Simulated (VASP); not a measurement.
# HfN (F222) in VASP: further runs, part 2 of 2

VASP 6.6.1.

## (3) Single point, PBEsol (strain +0.1125 x Voigt [1, -1, 0, 0, 0, 0])

The input, INCAR:

```
PREC = Accurate
ENCUT = 520
EDIFF = 1E-6
ISMEAR = 0
SIGMA = 0.15
LREAL = F
LASPH = T
NELM = 80
ALGO = Normal
ISIF = 2
LWAVE = F
LCHARG = T
GGA = PS
LELF = T
LVHAR = T
NBANDS = 14
```

The input, KPOINTS:

```
Automatic mesh
0
Gamma
  22 22 22
```

The input, POSCAR:

```
HfN
1.0
    0.0000000000      2.1597615043      2.4335340893
    2.7073066743      0.0000000000      2.4335340893
    2.7073066743      2.1597615043      0.0000000000
Hf N
1 1
Direct
    0.0000000000      0.0000000000      0.0000000000
    0.7500000000      0.7500000000      0.7500000000
```

Potentials or basis: VASP PAW PBE potentials, release 64 (Hf_pv, N).

Run with:

```sh
$ cat potpaw_PBE.64/Hf_pv/POTCAR potpaw_PBE.64/N/POTCAR > POTCAR
$ mpirun -np 1 vasp_std > vasp.out
```

OUTCAR:

```text
PREC = Accurate
   ENCUT = 520
   EDIFF = 1E-6
   ISMEAR = 0
   LREAL = F
   LASPH = T
   NELM = 80
   ISIF = 2
   GGA = PS

 ion  position               nearest neighbor table
   1  0.000  0.000  0.000-   2 2.12   2 2.12   2 2.12   2 2.12
   2  0.750  0.750  0.750-   1 2.12   1 2.12   1 2.12   1 2.12

  LATTYP: Found a face centered orthorhombic cell.
 ALAT       =     4.3195230086
 B/A-ratio  =     1.1267605634
 C/A-ratio  =     1.2535211267

  Lattice vectors:

 A1 = (  -2.7073066743,   0.0000000000,  -2.4335340893)
 A2 = (  -2.7073066743,   2.1597615043,   0.0000000000)
 A3 = (   0.0000000000,   2.1597615043,  -2.4335340893)

Analysis of symmetry for initial positions (statically):
=====================================================================
 Subroutine PRICEL returns:
 Original cell was already a primitive cell.

 Routine SETGRP: Setting up the symmetry group for a
 face centered orthorhombic supercell.

 Subroutine GETGRP returns: Found  4 space group operations
 (whereof  4 operations were pure point group operations)
 out of a pool of  8 trial point group operations.

The static configuration has the point symmetry D_2 .

[... 168 lines left out ...]
  band No.  band energies     occupation
      1     -25.0588      2.00000
      2     -25.0404      2.00000
      3     -25.0066      2.00000
      4     -10.3072      2.00000
      5       0.2560      2.00000
      6       0.6689      2.00000
      7       0.8603      2.00000
      8       4.9743      2.00000
      9       7.1570      0.00000
     10       9.3048      0.00000
     11      10.6999      0.00000
     12      12.5834      0.00000
     13      14.1409      0.00000
     14      18.3552      0.00000
[... 377 lines left out ...]
      1     -25.5859      2.00000
      2     -25.1521      2.00000
      3     -25.0598      2.00000
      4      -9.0894      2.00000
      5       0.0718      2.00000
      6       0.5564      2.00000
      7       1.5534      2.00000
      8       7.2318      0.00000
      9       8.5146      0.00000
     10       9.0460      0.00000
     11       9.9042      0.00000
     12      11.5580      0.00000
     13      12.4278      0.00000
     14      15.5423      0.00000

 [... further k-points ...]
[... 5 lines left out ...]
  --------------------------------------------------------------------------------------
  -------------------------------------------------------------------------------------
  Total       -2.8958701      1.9317290      0.5970319      0.0000000      0.0000000      0.0000000
  in kB     -163.0342980    108.7542188     33.6122374      0.0000000      0.0000000      0.0000000
  external PRESSURE =      -6.8892806 kB  Pullay stress =       0.0000000 kB

 VOLUME and BASIS-vectors are now :
 -----------------------------------------------------------------------------
  energy-cutoff  :      520.00
  volume of cell :       28.46
      direct lattice vectors                 reciprocal lattice vectors
     0.000000000  2.159761504  2.433534089    -0.184685394  0.231507043  0.205462501
     2.707306674  0.000000000  2.433534089     0.184685394 -0.231507043  0.205462501
     2.707306674  2.159761504  0.000000000     0.184685394  0.231507043 -0.205462501

 POSITION                                       TOTAL-FORCE (eV/Angst)
 -----------------------------------------------------------------------------------
      0.00000      0.00000      0.00000         0.000000      0.000000      0.000000
      4.06096      3.23964      3.65030         0.000000      0.000000     -0.000000
 -----------------------------------------------------------------------------------
    total drift:                                0.000004      0.000001      0.000000

  FREE ENERGIE OF THE ION-ELECTRON SYSTEM (eV)
  ---------------------------------------------------
  free  energy   TOTEN  =       -21.9621559359 eV

  energy  without entropy=      -21.9529277107  energy(sigma->0) =      -21.95754182
```

OSZICAR:

```text
N       E                     dE             d eps       ncg     rms          rms(c)
DAV:   1     0.406558892855E+02    0.40656E+02   -0.77237E+03 42912   0.981E+02
DAV:   2    -0.228804948691E+02   -0.63536E+02   -0.59305E+02 57288   0.233E+02
DAV:   3    -0.252685830104E+02   -0.23881E+01   -0.23780E+01 50460   0.377E+01
DAV:   4    -0.252813321910E+02   -0.12749E-01   -0.12747E-01 51066   0.325E+00
DAV:   5    -0.252814550151E+02   -0.12282E-03   -0.12282E-03 50812   0.281E-01    0.551E+01
DAV:   6    -0.221085220277E+02    0.31729E+01   -0.10917E+01 49056   0.236E+01    0.398E+01
DAV:   7    -0.219921236350E+02    0.11640E+00   -0.66661E-01 47148   0.715E+00    0.248E+01
DAV:   8    -0.219697891287E+02    0.22335E-01   -0.10626E-01 52878   0.285E+00    0.634E+00
DAV:   9    -0.219623667752E+02    0.74224E-02   -0.20787E-02 47856   0.106E+00    0.168E+00
DAV:  10    -0.219621986280E+02    0.16815E-03   -0.14785E-03 53034   0.349E-01    0.335E-01
DAV:  11    -0.219621574654E+02    0.41163E-04   -0.12405E-04 49722   0.105E-01    0.627E-02
DAV:  12    -0.219621559815E+02    0.14839E-05   -0.16422E-05 56712   0.315E-02    0.244E-02
DAV:  13    -0.219621559359E+02    0.45672E-07   -0.51970E-07 29058   0.711E-03
   1 F= -.21962156E+02 E0= -.21957542E+02  d E =-.922823E-02
```

stdout:

```text
POSCAR found type information on POSCAR HfN
 POSCAR found :  2 types and       2 ions
 scaLAPACK will be used
 -----------------------------------------------------------------------------
|                                                                             |
|                                                                             |
|     You enforced a specific xc type in the INCAR file but a different       |
|     I HOPE YOU KNOW WHAT YOU ARE DOING!                                     |
|                                                                             |
 -----------------------------------------------------------------------------

 LDA part: xc-table for (Slater+PW92), standard interpolation
 POSCAR, INCAR and KPOINTS ok, starting setup
 FFT: planning ... GRIDC
 FFT: planning ... GRID_SOFT
 FFT: planning ... GRID
 WAVECAR not read
 entering main loop
```

It took 5 min on 1 thread of AMD EPYC 9R45 (Zen 5), shared host; peak memory 0.66 GiB.

Results:

| Property | Result |
| --- | --- |
| Free energy | -21.9622 eV |
| Pressure | -0.7 GPa |
| Band gap on the k mesh | zero (an odd number of electrons rules out a gap without spin polarisation) |

Caveat: the cell differs from its parent crystal (strain +0.1125 x Voigt [1, -1, 0, 0, 0, 0]); the stress differs along the axes, from -16 to 11 GPa; the PAW data sets were made with another functional, which shifts forces and pressure a little; spin-orbit coupling is left out, which moves the levels of the heavy elements; an odd number of electrons without spin polarisation forces a metal; a magnetic or distorted state may lie lower.
